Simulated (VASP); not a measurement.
Wanted: the native input for a VASP 6.6.1 run.

```yaml
Task: single point
Functional: PBE
Potentials_or_basis: VASP PAW PBE potentials, release 64 (Be)
Cutoff: 520 eV
k_mesh: 19 × 19 × 19
Occupations: fermi-dirac, width 0.0612256 eV
Spin: no spin polarisation
Dipole_correction: no
Further_INCAR_settings: ALGO = Normal; EDIFF = 1e-06; NBANDS = 9
```

The structure of Be lies in POSCAR:

```
Be
1.0
    0.0000000000      2.4813050926      2.4813050926
    2.4813050926      0.0000000000      2.4813050926
    2.4813050926      2.4813050926      0.0000000000
Be
2
Direct
    0.0000000000      0.0000000000      0.0000000000
    0.2500000000      0.2500000000      0.2500000000
```

This isn't the form of Be at room conditions, which is hcp.

One way to write it, as run:

INCAR

```
SYSTEM = Be
ALGO = Normal ; EDIFF = 1E-6
ENCUT = 520 ; GGA = PE
ISIF = 2 ; ISMEAR = -1
LASPH = .True. ; LCHARG = .False.
LREAL = .False. ; LWAVE = .False.
NBANDS = 9 ; NELM = 60
PREC = Accurate ; SIGMA = 0.06122561905347299
```

KPOINTS

```
k-points
0
Gamma
  19 19 19
  0 0 0
```

Potentials or basis: VASP PAW PBE potentials, release 64 (Be).

The run is started by

```bash
$ cat potpaw_PBE.64/Be/POTCAR > POTCAR
$ mpirun -np 1 vasp_std > vasp.out
```

It gave:

```json
{
  "Pressure": "-1.6 GPa",
  "Band gap on the k mesh": "zero (bands 2 and 3 overlap by 6.03 eV)"
}
```

It took 36 s on 1 thread of Intel Xeon 8481C, with other jobs on the host, peak memory 0.18 GiB.
